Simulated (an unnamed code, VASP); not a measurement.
One calculation of SrTe7, two programs

```
CELL_PARAMETERS angstrom
-3.90932 3.90932 3.90932
3.90932 -3.90932 3.90932
3.90932 3.90932 -3.90932
ATOMIC_POSITIONS crystal
Sr 0.00000 0.00000 0.00000
Te 0.00000 0.50000 0.50000
Te 0.50000 0.50000 0.00000
Te 0.50000 0.00000 0.50000
Te 0.00000 0.00000 0.50000
Te 0.00000 0.50000 0.00000
Te 0.50000 0.00000 0.00000
Te 0.50000 0.50000 0.50000
```

Change from the starting cell: species swapped into the Fe7Co type (Im-3m, No. 229).

Alike in both runs: functional PBE; k mesh 8 × 8 × 8; occupations gaussian, width 0.1 eV; no spin polarisation.

The unnamed code relaxed the structure, and its values are those at the end. VASP's run is a single point on that final structure, the one shown.

```csv
,VASP,unnamed code
version,VASP 6.6.1,unnamed code
potentials or method,"VASP PAW PBE potentials, release 64 (Sr_sv, Te)","scalar-relativistic, plane waves, PAW"
plane-wave cutoff (eV),520,420
valence electrons in the cell,52,122
```

|  | VASP | unnamed code | unnamed code less VASP |
| --- | --- | --- | --- |
| gap on the k mesh at the Fermi level (eV) | none | none | - |
| pressure (GPa) | 0.0 | 0.0 | +0.01 |

A gap of «none» marks a metal or a gap that the smearing closes. With one functional, cell and mesh, what is left measures potentials, basis and numerics. VASP's potentials hold 52 valence electrons a cell and the unnamed code's 122, so a difference there can come from the potentials and not from the codes.

Neither program's run includes spin-orbit coupling.

Cost of the runs:

|  | unnamed code | VASP |
| --- | --- | --- |
| wall time | 146 s | not given |
| run on | 1 thread | 1 core |
| processor | Arm Neoverse V2 | Intel Xeon 6975P-C (Granite Rapids) |
| launch command | `dft run input.yaml --threads 1 --pin off --max-ram 2048MiB --backend cpu --events-out ev --progress --plain --runs-dir out` | `mpirun -np 1 vasp_std > vasp.out` |

Each run was timed once on a shared host, so it is rough. The unnamed code's time covers its whole relaxation, of 4 steps. The unnamed code was a development build. These times show the scale of the cost.
